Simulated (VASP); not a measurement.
# Ba7Ti8O24 (a cell with a defect) in VASP: single point with PBE+D3(BJ)

Aim: the single point of Ba7Ti8O24 (a cell with a defect) with PBE+D3(BJ).

All numbers are computed with VASP 6.6.1; they aren't measurements. Logs are shortened: lines on timing, memory, paths and dates and some standing lists are left out, and cuts for length are marked.

### 1 The cell of the first run

The cell holds a defect, 39 atoms: a = 8.071 Å, b = 8.071 Å, c = 8.071 Å, α = 90.00°, β = 90.00°, γ = 90.00°.

### 2 Single point, PBE+D3(BJ)

The input, INCAR:

```
PREC = Accurate
ENCUT = 520
EDIFF = 1E-6
ISMEAR = 0
SIGMA = 0.05
LREAL = Auto
LASPH = True
NELM = 120
ALGO = Normal
ISIF = 2
LWAVE = False
LCHARG = True
GGA = PE
IVDW = 12
LVHAR = True
NBANDS = 180
GGA_COMPAT = False
KPAR = 2
NCORE = 2
```

The input, KPOINTS:

```
regular mesh
0
Gamma
  2 2 2
```

The input, POSCAR:

```
Ba7Ti8O24
1.0
    8.0708400000      0.0000000000      0.0000000000
    0.0000000000      8.0708400000      0.0000000000
    0.0000000000      0.0000000000      8.0708400000
Ba Ti O
7 8 24
Direct
    0.0035810399      0.0029531003     -0.0002846048
    0.0037421136      0.0040853245      0.5000381621
    0.0040010705      0.5038819999      0.0005364993
    0.0035677823      0.5034637039      0.5008878878
    0.5040766513      0.0039627845      0.0004128443
    0.5028816084      0.5035873589     -0.0000499328
    0.5038335539      0.5037723459      0.4999368096
    0.2658308181      0.2565215021      0.2451068290
    0.2671482770      0.2533934510      0.7346761923
    0.2662628673      0.7664732543      0.2654135133
    0.2651865233      0.7652049849      0.7533374469
    0.7558337174      0.2559918175      0.2661582933
    0.7577538397      0.2578301639      0.7565910116
    0.7565232367      0.7659415872      0.2451233081
    0.7535147519      0.7670976007      0.7345203225
    0.2471309058      0.2455427192      0.0072126321
   -0.0103815712      0.2455990950      0.2506057610
    0.2435136863     -0.0069394264      0.2474883655
    0.2441505469      0.2497373260      0.5028847059
   -0.0090918665      0.2456629050      0.7490217871
    0.2439520546     -0.0055846727      0.7538976116
    0.2473767291      0.7473308850     -0.0068059830
   -0.0092528163      0.7469559550      0.2514022084
    0.2471404463      0.4904900853      0.2514169529
    0.2439156271      0.7439281413      0.4980920202
   -0.0108629337      0.7474967909      0.7495852972
    0.2473389387      0.4890832924      0.7495483741
    0.7460982996      0.2459192600     -0.0078341288
    0.4943691115      0.2503019512      0.2453449703
    0.7506865456     -0.0056746262      0.2455010879
    0.7501818894      0.2501893235      0.4966230281
    0.4936453950      0.2501452141      0.7525999772
    0.7499370574     -0.0064137066      0.7524968900
    0.7454872107      0.7471708025      0.0072305981
    0.4932087614      0.7437011513      0.2476396509
    0.7454894410      0.4895231475      0.2505050280
    0.7500884666      0.7437737584      0.5028541019
    0.4944496484      0.7438255498      0.7539382518
    0.7456401069      0.4908142151      0.7491788959
```

Potentials or basis: VASP PAW PBE potentials, release 64 (Ba_sv, Ti_sv, O).

The run is started by

```
> cat potpaw_PBE.64/Ba_sv/POTCAR potpaw_PBE.64/Ti_sv/POTCAR potpaw_PBE.64/O/POTCAR > POTCAR
> mpirun -np 4 vasp_std > vasp.out
```

OUTCAR:

```text
PREC = Accurate
   ENCUT = 520
   EDIFF = 1E-6
   ISMEAR = 0
   LREAL = Auto
   LASPH = True
   NELM = 120
   ISIF = 2
   GGA = PE
   IVDW = 12
 IVDW          = 12

 ion  position               nearest neighbor table
   1  0.004  0.003  1.000-  16 2.78  21 2.78  18 2.78  20 2.82  17 2.82  30 2.85  22 2.85  28 2.86
                            33 2.86  26 2.89  23 2.90  34 2.93  14 3.40  13 3.47  11 3.48  15 3.50
   2  0.004  0.004  0.500-  19 2.77  20 2.80  17 2.80  18 2.81  21 2.82  31 2.85  25 2.86  23 2.89
                            33 2.89  26 2.89  30 2.90  37 2.93  15 3.36  12 3.42  10 3.43  14 3.45
   3  0.004  0.504  0.001-  22 2.78  23 2.82  24 2.82  27 2.82  26 2.83  16 2.86  34 2.87  17 2.90
                            36 2.90  39 2.91  20 2.91  28 2.94  13 3.43   8 3.51  14 3.52  12 3.55
   4  0.004  0.503  0.501-  25 2.74  27 2.81  26 2.81  23 2.82  24 2.82  37 2.82  19 2.82  20 2.89
                            39 2.89  31 2.89  17 2.90  36 2.90  12 3.40  13 3.48  15 3.49   9 3.49
   5  0.504  0.004  0.000-  28 2.76  29 2.80  30 2.81  33 2.82  32 2.82  34 2.85  16 2.85  38 2.89
                            21 2.89  35 2.90  18 2.90  22 2.93  11 3.38  14 3.43   8 3.43  10 3.45
   6  0.503  0.504  1.000-  34 2.78  38 2.78  35 2.79  36 2.82  39 2.82  29 2.85  22 2.85  32 2.86
                            28 2.86  27 2.89  24 2.90  16 2.93   8 3.40  13 3.47  11 3.48   9 3.50
   7  0.504  0.504  0.500-  37 2.78  39 2.80  36 2.81  35 2.81  38 2.82  31 2.85  25 2.86  24 2.89
                            32 2.89  27 2.89  29 2.90  19 2.93   9 3.36  12 3.42  10 3.43   8 3.45
   8  0.266  0.257  0.245-  29 1.85  24 1.90  16 1.93  19 2.09  18 2.13  17 2.23   6 3.40   5 3.43
                             7 3.45   3 3.51   1 3.55   4 3.57   2 3.59
   9  0.267  0.253  0.735-  32 1.83  19 1.88  27 1.91  21 2.10  16 2.21  20 2.23   7 3.36   2 3.49
[... 23 lines left out ...]
  26  0.989  0.747  0.750-  15 1.91  11 2.23   4 2.81   3 2.83   1 2.89   2 2.89
  27  0.247  0.489  0.750-   9 1.91  11 2.23   4 2.81   3 2.82   6 2.89   7 2.89
  28  0.746  0.246  0.992-  13 1.91  12 2.21   5 2.76   1 2.86   6 2.86   3 2.94
  29  0.494  0.250  0.245-   8 1.85  12 2.12   5 2.80   6 2.85   7 2.90
  30  0.751  0.994  0.246-  14 1.84  12 2.12   5 2.81   1 2.85   2 2.90
  31  0.750  0.250  0.497-  12 1.86  13 2.10   2 2.85   7 2.85   4 2.89
  32  0.494  0.250  0.753-   9 1.83  13 2.13   5 2.82   6 2.86   7 2.89
  33  0.750  0.994  0.752-  15 1.83  13 2.13   5 2.82   1 2.86   2 2.89
  34  0.745  0.747  0.007-  14 1.93  15 2.21   6 2.78   5 2.85   3 2.87   1 2.93
  35  0.493  0.744  0.248-  10 1.85  14 2.13   6 2.79   7 2.81   5 2.90
  36  0.745  0.490  0.251-  12 1.89  14 2.23   7 2.81   6 2.82   4 2.90   3 2.90
  37  0.750  0.744  0.503-  15 1.88  14 2.09   7 2.78   4 2.82   2 2.93
  38  0.494  0.744  0.754-  11 1.86  15 2.11   6 2.78   7 2.82   5 2.89
  39  0.746  0.491  0.749-  13 1.88  15 2.23   7 2.80   6 2.82   4 2.89   3 2.91

  LATTYP: Found a simple cubic cell.
 ALAT       =     8.0708400000

  Lattice vectors:

 A1 = (   8.0708400000,   0.0000000000,   0.0000000000)
 A2 = (   0.0000000000,   8.0708400000,   0.0000000000)
 A3 = (   0.0000000000,   0.0000000000,   8.0708400000)

Analysis of symmetry for initial positions (statically):
[... 199 lines left out ...]
   IALGO  =     38    algorithm
   IMIX   =      4    mixing-type and parameters
     AMIX     =   0.40;   BMIX     =  1.00
     AMIX_MAG =   1.60;   BMIX_MAG =  1.00
  volume/ion in A,a.u.               =      13.48        90.97
  Fermi-wavevector in a.u.,A,eV,Ry     =   1.372809  2.594232 25.641587  1.884603
  Thomas-Fermi vector in A             =   2.498382
   LORBIT       =      0    0 simple, 1 ext, 2 COOP (PROOUT), +10 PAW based schemes
   GGA     = PE    functional components
   LHFCALC =     F    Hartree Fock is set to
   AEXX    =    0.0000 exact exchange contribution
   IVDW    =    12    specifies the selected vdW correction
   LEPSILON=     F    determine dielectric tensor
   LRPA    =     F    only Hartree local field effects (RPA)
 non-spin polarized calculation
 Gauss-broadening in eV      SIGMA  =   0.05
  energy-cutoff  :      520.00
  volume of cell :      525.72
 maximum number of plane-waves:     14328
   NGX = 31   NGY = 31   NGZ = 31

 number of electron     309.9999998 magnetization

 Free energy of the ion-electron system (eV)
  ---------------------------------------------------
  ext. energy  EPLUGINS =         0.00000000
  ---------------------------------------------------
  free energy    TOTEN  =      -310.10959522 eV

  energy without entropy =     -310.08028452  energy(sigma->0) =     -310.09493987

 E-fermi :   2.9742     XC(G=0): -10.7769

 val. band max:        2.9740175400   @ k =   0.0000   0.0000   0.0000
 cond. band min:       2.9774715889   @ k =   0.0000   0.0000   0.5000
 fundamental gap:      0.0034540489
 Fermi energy:         2.9741843445

 k-point     1 :       0.0000    0.0000    0.0000
  band No.  band energies     occupation
      1     -53.3812      2.00000
      2     -53.3209      2.00000
      3     -53.3206      2.00000
      4     -53.3016      2.00000
      5     -53.2973      2.00000
      6     -53.2870      2.00000
[... 1349 lines left out ...]
    166       6.4655      0.00000
    167       6.4712      0.00000
 [bands above 167 left out]

------------------------ aborting loop because EDIFF is reached ----------------------------------------

 Edisp (eV)   -9.32011

 E8    (eV) :    -4.1751

  FORCE on cell =-STRESS in cart. coord.  units (eV):
  Direction    XX          YY          ZZ          XY          YZ          ZX
  --------------------------------------------------------------------------------------
  -------------------------------------------------------------------------------------
  Total      -2.77978    -2.60690    -6.59095     1.14902    -0.07048    -0.06964
  in kB      -8.47158    -7.94474   -20.08642     3.50172    -0.21479    -0.21223
  external pressure =      -12.17 kB  Pullay stress =        0.00 kB

 VOLUME and BASIS-vectors are now :
 -----------------------------------------------------------------------------
  energy-cutoff  :      520.00
  volume of cell :      525.72
      direct lattice vectors                 reciprocal lattice vectors
     8.070840000  0.000000000  0.000000000     0.123902840  0.000000000  0.000000000
     0.000000000  8.070840000  0.000000000     0.000000000  0.123902840  0.000000000
     0.000000000  0.000000000  8.070840000     0.000000000  0.000000000  0.123902840

 POSITION                                       TOTAL-FORCE (eV/Angst)
 -----------------------------------------------------------------------------------
      0.02890      0.02383      8.06854        -0.035356     -0.023647      0.005508
      0.03020      0.03297      4.03573        -0.020528     -0.026767     -0.008710
      0.03229      4.06675      0.00433        -0.032784     -0.027168     -0.003577
      0.02880      4.06337      4.04259        -0.026390     -0.025364      0.002548
      4.06832      0.03198      0.00333        -0.025851     -0.024680      0.002330
      4.05868      4.06437      8.07044        -0.019583     -0.032823     -0.006346
[... 31 lines left out ...]
      3.99062      6.00330      6.08492         0.047526      0.033458     -0.016092
      6.01794      3.96128      6.04650         0.016755      0.045800      0.001922
 -----------------------------------------------------------------------------------
    total drift:                                0.001439      0.018017      0.006101

  FREE ENERGIE OF THE ION-ELECTRON SYSTEM (eV)
  ---------------------------------------------------
  free  energy   TOTEN  =      -319.4297015587 eV

  energy  without entropy=     -319.4003908574  energy(sigma->0) =     -319.41504621
```

It took 6.6 min on 4 MPI ranks of AMD EPYC 7R43 (Zen 3), shared host; peak memory 0.46 GiB.

Results:

```
Free energy                : -319.4297 eV
Pressure                   : -1.2 GPa
Largest force              : 0.112 eV/Å
Band gap on the k mesh     : zero (band 155 reaches 3.02 eV, above the bottom of band 156 at 2.58 eV)
Dispersion energy per atom : -0.239 eV
```

Forces in eV/Å, atoms in the order of the input:
```
Ba  -0.035 -0.024  0.006
Ba  -0.021 -0.027 -0.009
Ba  -0.033 -0.027 -0.004
Ba  -0.026 -0.025  0.003
Ba  -0.026 -0.025  0.002
Ba  -0.020 -0.033 -0.006
Ba  -0.017 -0.022 -0.001
Ti  -0.045 -0.054  0.065
Ti  -0.084 -0.013  0.041
Ti  -0.054 -0.065 -0.074
Ti  -0.050 -0.061 -0.028
Ti  -0.050 -0.061 -0.058
Ti  -0.030 -0.035 -0.041
Ti  -0.049 -0.047  0.065
Ti  -0.027 -0.081  0.054
O    0.008  0.005 -0.043
O    0.059  0.014 -0.013
O    0.035  0.067  0.012
O    0.027  0.000 -0.046
O    0.037  0.012  0.007
O    0.033  0.053 -0.010
O    0.006  0.006  0.017
O    0.040  0.011 -0.006
O    0.009  0.049 -0.003
O    0.032  0.032  0.044
O    0.066  0.002  0.004
O    0.007  0.064  0.003
O    0.014  0.017  0.053
O    0.054 -0.014  0.037
O   -0.018  0.049  0.034
O   -0.028 -0.024  0.046
O    0.067 -0.026 -0.025
O   -0.018  0.065 -0.029
O    0.014  0.006 -0.037
O    0.050  0.033  0.010
O    0.016  0.062 -0.010
O   -0.009  0.036 -0.048
O    0.048  0.033 -0.016
O    0.017  0.046  0.002
```

Stress tensor (GPa, compression positive):
```
-0.85  0.35 -0.02
 0.35 -0.79 -0.02
-0.02 -0.02 -2.01
```

Levels at points of the mesh, in eV from the Fermi level:
```csv
k point,band 152,band 153,band 154,band 155,band 156,band 157,band 158,band 159
"(0.00, 0.00, 0.00)",0.00,0.01,0.04,0.05,0.07,2.46,2.56,2.59
"(0.50, 0.00, 0.00)",-0.38,-0.37,-0.36,0.02,0.03,2.53,2.60,3.11
"(0.00, 0.50, 0.00)",-0.38,-0.37,-0.36,0.02,0.03,2.53,2.59,3.11
"(0.00, 0.00, 0.50)",-0.38,-0.35,-0.35,0.00,0.01,2.65,2.72,3.00
"(0.50, 0.50, 0.00)",-0.39,-0.39,-0.37,-0.35,-0.31,3.08,3.09,3.16
"(0.00, 0.50, 0.50)",-0.41,-0.39,-0.38,-0.36,-0.31,2.96,3.00,3.07
"(0.50, 0.00, 0.50)",-0.41,-0.39,-0.38,-0.36,-0.31,2.96,3.00,3.07
"(0.50, 0.50, 0.50)",-0.49,-0.47,-0.42,-0.40,-0.40,3.27,3.29,3.33
```

Caveat: the k points lie up to 0.39 Å⁻¹ apart; spin-orbit coupling is left out, which moves the levels of the heavy elements; semilocal functionals often make such compounds metallic where correlation or magnetic order opens a gap, which also shifts bond lengths.
